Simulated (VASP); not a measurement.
Wanted: the native input for a VASP 6.6.1 run.

* Task: single point
* Functional: PBEsol
* Potentials or basis: VASP PAW PBE potentials, release 64 (Ac, P)
* Cutoff: 520 eV
* k mesh: 10 × 10 × 6
* Occupations: gaussian, width 0.05 eV
* Spin: no spin polarisation
* Dipole correction: no
* Further INCAR settings: ALGO = Normal; EDIFF = 1e-06; NBANDS = 24

The structure of AcP lies in POSCAR:

```
AcP
1.0
    4.2734615858     -0.0000000001      0.0000000000
   -2.1367307928      3.7009262955      0.0000000000
    0.0000000000      0.0000000000      7.4651367795
Ac P
2 2
Direct
    0.3333333333      0.6666666667      0.2500000000
    0.6666666667      0.3333333333      0.7500000000
    0.0000000000      0.0000000000      0.0000000000
    0.0000000000      0.0000000000      0.5000000000
```

The input as run:

INCAR

```
SYSTEM = AcP
PREC     = Accurate       ! precision mode
ENCUT    = 520            ! plane-wave cutoff, eV
EDIFF    = 1E-6           ! SCF threshold, eV
ISMEAR   = 0              ! smearing method
SIGMA    = 0.05           ! smearing width, eV
LREAL    = .FALSE.        ! projectors in reciprocal space
LASPH    = .TRUE.         ! aspherical terms in the spheres
NELM     = 100            ! most SCF steps
ALGO     = Normal         ! electronic algorithm
ISIF     = 2              ! what is computed and relaxed
LWAVE    = .FALSE.        ! write WAVECAR
LCHARG   = .FALSE.        ! write CHGCAR
GGA      = PS             ! functional
NBANDS   = 24             ! bands
```

KPOINTS

```
regular mesh
0
G
  10 10 6
  0 0 0
```

Potentials or basis: VASP PAW PBE potentials, release 64 (Ac, P).

Run with:

```sh
$ cat potpaw_PBE.64/Ac/POTCAR potpaw_PBE.64/P/POTCAR > POTCAR
$ mpirun -np 1 vasp_std > vasp.out
```

Results of the run:

```json
{
 "Pressure": "0.1 GPa",
 "Band gap on the k mesh": "zero (bands 16 and 17 overlap by 0.31 eV)"
}
```

Caveat: the PAW data sets were made with another functional, which shifts forces and pressure a little; spin-orbit coupling is left out, which moves the levels of the heavy elements.

It took 75 s on 1 thread of AMD EPYC 9R45 96-Core Processor (Zen 5), on a shared host, peak memory 0.3 GiB.
